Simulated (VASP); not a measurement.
# Cs (P6_3/mmc) in VASP: notebook

The runs below take Cs through single point, relaxation of cell and atoms, with PBE.

Everything below comes from runs of VASP 6.6.1. Logs are shortened: lines on timing, memory, paths and dates and some standing lists are left out, and cuts for length are marked.

## 1. The cell of the first run

The structure is hexagonal, space group P6_3/mmc (No. 194). The conventional cell has a = 5.516 Å, b = 5.516 Å, c = 8.909 Å, α = 90.00°, β = 90.00°, γ = 120.00°.

This isn't the form of Cs at room conditions, which is bcc.

## 2. Single point, PBE

Input file INCAR:

```
  ALGO = Normal
  EDIFF = 1E-6
  ENCUT = 520
  GGA = PE
  ISIF = 2
  ISMEAR = 0
  LASPH = True
  LCHARG = False
  LREAL = False
  LWAVE = False
  NBANDS = 16
  NELM = 100
  PREC = Accurate
  SIGMA = 0.05
```

Input file KPOINTS:

```
k-points
0
Gamma
  10 10 6
```

Input file POSCAR:

```
Cs
1.0
    5.5157126922      0.0000000000      0.0000000000
   -2.7578563461      4.7767473114      0.0000000000
    0.0000000000      0.0000000000      8.9086452939
Cs
2
Direct
    0.3333333333      0.6666666667      0.7500000000
    0.6666666667      0.3333333333      0.2500000000
```

Potentials or basis: VASP PAW PBE potentials, release 64 (Cs_sv).

Started as:

```sh
> cat potpaw_PBE.64/Cs_sv/POTCAR > POTCAR
> mpirun -np 1 vasp_std > vasp.out
```

OUTCAR:

```text
EDIFF = 1E-6
   ENCUT = 520
   GGA = PE
   ISIF = 2
   ISMEAR = 0
   LASPH = True
   LREAL = False
   NELM = 100
   PREC = Accurate

 ion  position               nearest neighbor table
   1  0.333  0.667  0.750-
   2  0.667  0.333  0.250-

  LATTYP: Found a hexagonal cell.
 ALAT       =     5.5157126922
 C/A-ratio  =     1.6151394735

  Lattice vectors:

 A1 = (   5.5157126922,   0.0000000000,   0.0000000000)
 A2 = (  -2.7578563461,   4.7767473114,   0.0000000000)
 A3 = (   0.0000000000,   0.0000000000,   8.9086452939)

Analysis of symmetry for initial positions (statically):
=====================================================================
 Subroutine PRICEL returns:
 Original cell was already a primitive cell.

 Routine SETGRP: Setting up the symmetry group for a
 hexagonal supercell.

 Subroutine GETGRP returns: Found 24 space group operations
 (whereof 12 operations were pure point group operations)
 out of a pool of 24 trial point group operations.

The static configuration has the point symmetry D_3d.
 The point group associated with its full space group is D_6h.

Analysis of symmetry for dynamics (positions and initial velocities):
=====================================================================
 Subroutine PRICEL returns:
 Original cell was already a primitive cell.

 Routine SETGRP: Setting up the symmetry group for a
 hexagonal supercell.

 Subroutine GETGRP returns: Found 24 space group operations
 (whereof 12 operations were pure point group operations)
 out of a pool of 24 trial point group operations.

The dynamic configuration has the point symmetry D_3d.
 The point group associated with its full space group is D_6h.

 Subroutine INISYM returns: Found 24 space group operations
 (whereof 12 operations are pure point group operations),
 and found     1 'primitive' translations

----------------------------------------------------------------------------------------

                                     Primitive cell

  volume of cell :     234.7176

  direct lattice vectors                    reciprocal lattice vectors
     5.515712692  0.000000000  0.000000000     0.181300234  0.104673739  0.000000000
    -2.757856346  4.776747311  0.000000000     0.000000000  0.209347477  0.000000000
     0.000000000  0.000000000  8.908645294     0.000000000  0.000000000  0.112250513

  length of vectors
     5.515712692  5.515712692  8.908645294     0.209347477  0.209347477  0.112250513

  position of ions in fractional coordinates (direct lattice)
     0.333333333  0.666666667  0.750000000
     0.666666667  0.333333333  0.250000000

  ion indices of the primitive-cell ions
   primitive index   ion index
                 1           1
                 2           2

----------------------------------------------------------------------------------------

 KPOINTS: k-points

Automatic generation of k-mesh.
 Grid dimensions read from file:
 generate k-points for:   10   10    6

 Generating k-lattice:

  Cartesian coordinates                     Fractional coordinates (reciprocal lattice)
     0.018130023  0.010467374  0.000000000     0.100000000  0.000000000  0.000000000
     0.000000000  0.020934748  0.000000000     0.000000000  0.100000000  0.000000000
     0.000000000  0.000000000  0.018708419     0.000000000  0.000000000  0.166666667

  Length of vectors
     0.020934748  0.020934748  0.018708419

  Shift w.r.t. Gamma in fractional coordinates (k-lattice)
     0.000000000  0.000000000  0.000000000

 Subroutine IBZKPT returns following result:
 ===========================================

 Found     56 irreducible k-points:

 Following reciprocal coordinates:
            Coordinates               Weight
  0.000000  0.000000  0.000000      1.000000
  0.100000  0.000000  0.000000      6.000000
  0.200000  0.000000  0.000000      6.000000
  0.300000 -0.000000  0.000000      6.000000
  0.400000 -0.000000  0.000000      6.000000
  0.500000 -0.000000  0.000000      3.000000
[... 16 lines left out ...]
  0.300000  0.100000  0.166667     24.000000
  0.400000  0.100000  0.166667     24.000000
 [... further k-points ...]
   k-points           NKPTS =     56   k-points in BZ     NKDIM =     56   number of bands    NBANDS=     16
   number of dos      NEDOS =    301   number of ions     NIONS =      2
   total plane-waves  NPLWV = 123480
   dimension x,y,z NGX =    42 NGY =   42 NGZ =   70
   dimension x,y,z NGXF=    84 NGYF=   84 NGZF=  140
   ions per type =               2
   NGX,Y,Z   is equivalent  to a cutoff of  12.66, 12.66, 13.06 a.u.
   NGXF,Y,Z  is equivalent  to a cutoff of  25.32, 25.32, 26.13 a.u.
 SYSTEM =  unknown system
   PREC   = accura    normal or accurate (medium, high low for compatibility)
   ISTART =      0    job   : 0-new  1-cont  2-samecut
   ICHARG =      2    charge: 1-file 2-atom 10-const
   ISPIN  =      1    spin polarized calculation?
   LNONCOLLINEAR =      F non collinear calculations
   LSORBIT =      F    spin-orbit coupling
   LASPH  =      T    aspherical Exc in radial PAW
   ENCUT  =  520.0 eV  38.22 Ry    6.18 a.u.  10.26 10.26 16.56*2*pi/ulx,y,z
   NELM   =    100;   NELMIN=  2; NELMDL= -5     # of ELM steps
   EDIFF  = 0.1E-05   stopping-criterion for ELM
   LREAL  =      F    real-space projection
   EDIFFG = 0.1E-04   stopping-criterion for IOM
   NSW    =      0    number of steps for IOM
   IBRION =     -1    ionic relax: 0-MD 1-quasi-New 2-CG
   NFREE  =      0    steps in history (QN), initial steepest desc. (CG)
   ISIF   =      2    stress and relaxation
   ISYM   =      2    0-nonsym 1-usesym 2-fastsym
   POTIM  = 0.5000    time-step for ionic-motion
   TEBEG  =    0.0;   TEEND  =   0.0 temperature during run
   PSTRESS=    0.0 pullay stress
   NELECT =      18.0000    total number of electrons
   NUPDOWN=      -1.0000    fix difference up-down
   EMIN   =  10.00;   EMAX   =-10.00  energy-range for DOS
   EFERMI =   0.00;   METHOD = LEGACY
   ISMEAR =     0;   SIGMA  =   0.05  broadening in eV -4-tet -1-fermi 0-gaus
   EFERMI_NEDOS =   21; number of points for ismear=-14 and -15
   IALGO  =     38    algorithm
   IMIX   =      4    mixing-type and parameters
     AMIX     =   0.40;   BMIX     =  1.00
     AMIX_MAG =   1.60;   BMIX_MAG =  1.00
  volume/ion in A,a.u.               =     117.36       791.98
  Fermi-wavevector in a.u.,A,eV,Ry     =   0.695532  1.314365  6.582020  0.483765
  Thomas-Fermi vector in A             =   1.778330
   LORBIT       =      0    0 simple, 1 ext, 2 COOP (PROOUT), +10 PAW based schemes
   GGA     = PE    functional components
   LHFCALC =     F    Hartree Fock is set to
   AEXX    =    0.0000 exact exchange contribution
   IVDW    =     0    specifies the selected vdW correction
   LEPSILON=     F    determine dielectric tensor
   LRPA    =     F    only Hartree local field effects (RPA)
 non-spin polarized calculation
 Gauss-broadening in eV      SIGMA  =   0.05
  energy-cutoff  :      520.00
  volume of cell :      234.72
 maximum number of plane-waves:      6344
 NGX is ok and might be reduce to    42

 number of electron      18.0000006 magnetization

 Free energy of the ion-electron system (eV)
  ---------------------------------------------------
  ext. energy  EPLUGINS =         0.00000000
  ---------------------------------------------------
  free energy    TOTEN  =        -1.70416366 eV

  energy without entropy =       -1.70028845  energy(sigma->0) =       -1.70222605

 E-fermi :   0.3901     XC(G=0):  -5.3554

 val. band max:        0.3897018993   @ k =   0.3000   0.2000   0.3333
 cond. band min:       0.3955578180   @ k =   0.0000   0.0000   0.0000
 fundamental gap:      0.0058559187
 Fermi energy:         0.3900740559

 k-point     1 :       0.0000    0.0000    0.0000
  band No.  band energies     occupation
      1     -23.4597      2.00000
      2     -23.4539      2.00000
      3     -10.3351      2.00000
      4     -10.2267      2.00000
      5     -10.2267      2.00000
      6     -10.2083      2.00000
[... 8 lines left out ...]
     15       3.0868      0.00000
     16       3.0868      0.00000

 k-point     2 :       0.1000    0.0000    0.0000
  band No.  band energies     occupation
      1     -23.4592      2.00000
      2     -23.4537      2.00000
      3     -10.3311      2.00000
      4     -10.2356      2.00000
      5     -10.2296      2.00000
      6     -10.2175      2.00000
[... 8 lines left out ...]
     15       3.0288      0.00000
     16       3.1831      0.00000

 k-point     3 :       0.2000    0.0000    0.0000
  band No.  band energies     occupation
      1     -23.4580      2.00000
      2     -23.4532      2.00000
      3     -10.3198      2.00000
      4     -10.2589      2.00000
      5     -10.2412      2.00000
      6     -10.2369      2.00000
[... 8 lines left out ...]
     15       3.0715      0.00000
     16       3.0884      0.00000

 k-point     4 :       0.3000   -0.0000    0.0000
  band No.  band energies     occupation
      1     -23.4564      2.00000
      2     -23.4527      2.00000
      3     -10.3037      2.00000
      4     -10.2879      2.00000
      5     -10.2694      2.00000
      6     -10.2456      2.00000
[... 8 lines left out ...]
     15       2.8632      0.00000
     16       3.4685      0.00000
[... 324 lines left out ...]
 k-point    22 :       0.2000    0.1000    0.1667
  band No.  band energies     occupation
      1     -23.4567      2.00000
      2     -23.4531      2.00000
      3     -10.3084      2.00000
      4     -10.2700      2.00000
      5     -10.2641      2.00000
      6     -10.2412      2.00000
[... 8 lines left out ...]
     15       2.8254      0.00000
     16       3.2965      0.00000

 k-point    23 :       0.3000    0.1000    0.1667
  band No.  band energies     occupation
      1     -23.4552      2.00000
      2     -23.4526      2.00000
      3     -10.3093      2.00000
      4     -10.2907      2.00000
      5     -10.2753      2.00000
      6     -10.2512      2.00000
[... 8 lines left out ...]
     15       2.6600      0.00000
     16       3.4954      0.00000

 k-point    24 :       0.4000    0.1000    0.1667
  band No.  band energies     occupation
      1     -23.4542      2.00000
      2     -23.4525      2.00000
      3     -10.3205      2.00000
      4     -10.3020      2.00000
      5     -10.2710      2.00000
      6     -10.2556      2.00000
[... 8 lines left out ...]
     15       2.6184      0.00000
     16       3.6504      0.00000

 [... further k-points ...]

------------------------ aborting loop because EDIFF is reached ----------------------------------------

  FORCE on cell =-STRESS in cart. coord.  units (eV):
  Direction    XX          YY          ZZ          XY          YZ          ZX
  --------------------------------------------------------------------------------------
  -------------------------------------------------------------------------------------
  Total        0.0068183      0.0068183     -0.0231333     -0.0000000      0.0000000      0.0000000
  in kB        0.0465417      0.0465417     -0.1579075     -0.0000000      0.0000000      0.0000000
  external PRESSURE =      -0.0216080 kB  Pullay stress =       0.0000000 kB

 VOLUME and BASIS-vectors are now :
 -----------------------------------------------------------------------------
  energy-cutoff  :      520.00
  volume of cell :      234.72
      direct lattice vectors                 reciprocal lattice vectors
     5.515712692  0.000000000  0.000000000     0.181300234  0.104673739  0.000000000
    -2.757856346  4.776747311  0.000000000     0.000000000  0.209347477  0.000000000
     0.000000000  0.000000000  8.908645294     0.000000000  0.000000000  0.112250513

 POSITION                                       TOTAL-FORCE (eV/Angst)
 -----------------------------------------------------------------------------------
     -0.00000      3.18450      6.68148         0.000000      0.000000      0.000000
      2.75786      1.59225      2.22716        -0.000000     -0.000000      0.000000
 -----------------------------------------------------------------------------------
    total drift:                               -0.000000      0.000000     -0.000000

  FREE ENERGIE OF THE ION-ELECTRON SYSTEM (eV)
  ---------------------------------------------------
  free  energy   TOTEN  =        -1.7041636559 eV

  energy  without entropy=       -1.7002884509  energy(sigma->0) =       -1.70222605
```

Run time: 62 s. Hardware: 1 thread of Intel Xeon 6975P-C (Granite Rapids), shared host; peak memory 0.43 GiB.

What came out:

```yaml
Free_energy: -1.7042 eV
Pressure: 0.0 GPa
Band_gap_on_the_k_mesh: zero (bands 9 and 10 overlap by 1.63 eV)
```

Caveat: spin-orbit coupling is left out, which moves the levels of the heavy elements.

## 3. Relaxation of cell and atoms, PBE

This run uses another cell than the first one, of 110.72 Å³/atom.

Input file INCAR:

```
SYSTEM = Cs
ALGO     = Normal         ! electronic algorithm
EDIFF    = 1E-7           ! SCF threshold, eV
EDIFFG   = -0.01          ! ionic threshold
ENCUT    = 600            ! plane-wave cutoff, eV
GGA      = PE             ! functional
IBRION   = 2              ! ionic algorithm
ISIF     = 3              ! what is computed and relaxed
ISMEAR   = 0              ! smearing method
LASPH    = .TRUE.         ! aspherical terms in the spheres
LCHARG   = .FALSE.        ! write CHGCAR
LREAL    = .FALSE.        ! projectors in reciprocal space
LWAVE    = .FALSE.        ! write WAVECAR
NELM     = 100            ! most SCF steps
NSW      = 80             ! ionic steps
PREC     = Accurate       ! precision mode
SIGMA    = 0.05           ! smearing width, eV
```

Input file KPOINTS:

```
k-points
0
G
  10 10 6
  0 0 0
```

Input file POSCAR:

```
Cs
1.0
    5.3895636430      0.0000000000      0.0000000000
   -2.6947818215      4.6674990301      0.0000000000
    0.0000000000      0.0000000000      8.8029539502
Cs
2
Direct
    0.3333333333      0.6666666667      0.7500000000
    0.6666666667      0.3333333333      0.2500000000
```

Potentials or basis: VASP PAW PBE potentials, release 64 (Cs_sv).

Started as:

```sh
> cat potpaw_PBE.64/Cs_sv/POTCAR > POTCAR
> mpirun -np 1 vasp_std > vasp.out
```

Run time: 5.3 min. Hardware: 1 thread of Intel Xeon 6975P-C (Granite Rapids), shared host; peak memory 0.53 GiB.

The run converged. Its results:

```yaml
Free_energy: -1.7039 eV
Relaxed_volume: 117.62 Å³/atom
Relaxed_cell: a = 5.527 Å, b = 5.527 Å, c = 8.892 Å, α = 90.00°, β = 90.00°, γ = 120.00°
Space_group_after_relaxing_to_0.1_Å: P6_3/mmc (No. 194)
Energy_gained_by_relaxing: 2.9 meV/atom
Ionic_steps: 7
Pressure_after_relaxing: 0.0 GPa
Band_gap_on_the_k_mesh: zero (bands 9 and 10 overlap by 1.63 eV)
```

Step by step:
| step | energy change (eV) | largest force (eV/Å) | pressure (GPa) | volume (Å³) |
| --- | --- | --- | --- | --- |
| 1 | 0.0000 | 0.0000 | 0.13 | 221.45 |
| 2 | -0.0022 | 0.0000 | 0.10 | 224.36 |
| 3 | -0.0055 | 0.0000 | 0.01 | 233.25 |
| 4 | -0.0056 | 0.0000 | 0.00 | 235.13 |
| 5 | -0.0056 | 0.0000 | 0.00 | 235.41 |
| 6 | -0.0056 | 0.0000 | 0.00 | 235.37 |
| 7 | -0.0057 | 0.0000 | 0.00 | 235.23 |

Final structure:
```xyz
2
Lattice="5.5268 0.0000 0.0000 -2.7634 4.7864 0.0000 0.0000 0.0000 8.8923" Properties=species:S:1:pos:R:3 pbc="T T T"
Cs    0.0000    3.1909    6.6692
Cs    2.7634    1.5955    2.2231
```

Levels at points of the mesh, in eV from the Fermi level:
| k point | band 7 | band 8 | band 9 | band 10 | band 11 | band 12 |
| --- | --- | --- | --- | --- | --- | --- |
| (0.00, 0.00, 0.00) | -10.60 | -10.60 | -1.64 | 0.01 | 0.80 | 2.37 |
| (0.50, 0.00, 0.00) | -10.63 | -10.62 | -0.02 | 0.33 | 0.82 | 0.98 |
| (0.00, 0.00, 0.50) | -10.61 | -10.61 | -1.03 | -1.03 | 1.68 | 1.68 |
| (0.50, 0.00, 0.50) | -10.63 | -10.63 | 0.19 | 0.19 | 0.91 | 0.91 |

Caveat: spin-orbit coupling is left out, which moves the levels of the heavy elements.

## 4. Single point, PBE

Input file INCAR:

```
PREC = Accurate ; ENCUT = 520
EDIFF = 1E-7 ; ISMEAR = 0
SIGMA = 0.05 ; LREAL = F
LASPH = T ; NELM = 100
ALGO = Normal ; ISIF = 2
LWAVE = F ; LCHARG = F
GGA = PE ; NBANDS = 16
```

Input file KPOINTS:

```
regular mesh
0
Gamma
  10 10 6
```

Input file POSCAR:

```
Cs
1.0
    5.5157126922      0.0000000000      0.0000000000
   -2.7578563461      4.7767473114      0.0000000000
    0.0000000000      0.0000000000      8.9086452939
Cs
2
Direct
    0.3333333333      0.6666666667      0.7500000000
    0.6666666667      0.3333333333      0.2500000000
```

Started as:

```sh
> cat potpaw_PBE.64/Cs_sv/POTCAR > POTCAR
> mpirun -np 1 vasp_std > vasp.out
```

It took 83 s on 1 thread of Intel Xeon 6975P-C (Granite Rapids), shared host; peak memory 0.42 GiB.

The run converged. Its results:

```yaml
Free_energy: -1.7042 eV
Pressure: 0.0 GPa
Band_gap_on_the_k_mesh: zero (bands 9 and 10 overlap by 1.63 eV)
```

Levels at points of the mesh, in eV from the Fermi level:
| k point | band 5 | band 6 | band 7 | band 8 | band 9 | band 10 | band 11 | band 12 | band 13 | band 14 |
| --- | --- | --- | --- | --- | --- | --- | --- | --- | --- | --- |
| (0.00, 0.00, 0.00) | -10.62 | -10.60 | -10.60 | -10.60 | -1.65 | 0.01 | 0.79 | 2.38 | 2.38 | 2.46 |
| (0.50, 0.00, 0.00) | -10.67 | -10.65 | -10.63 | -10.61 | -0.01 | 0.34 | 0.81 | 0.98 | 1.66 | 2.03 |
| (0.00, 0.00, 0.50) | -10.61 | -10.61 | -10.61 | -10.61 | -1.03 | -1.03 | 1.67 | 1.67 | 2.38 | 2.38 |
| (0.50, 0.00, 0.50) | -10.63 | -10.63 | -10.63 | -10.63 | 0.19 | 0.19 | 0.91 | 0.91 | 1.69 | 1.69 |

Caveat: spin-orbit coupling is left out, which moves the levels of the heavy elements.
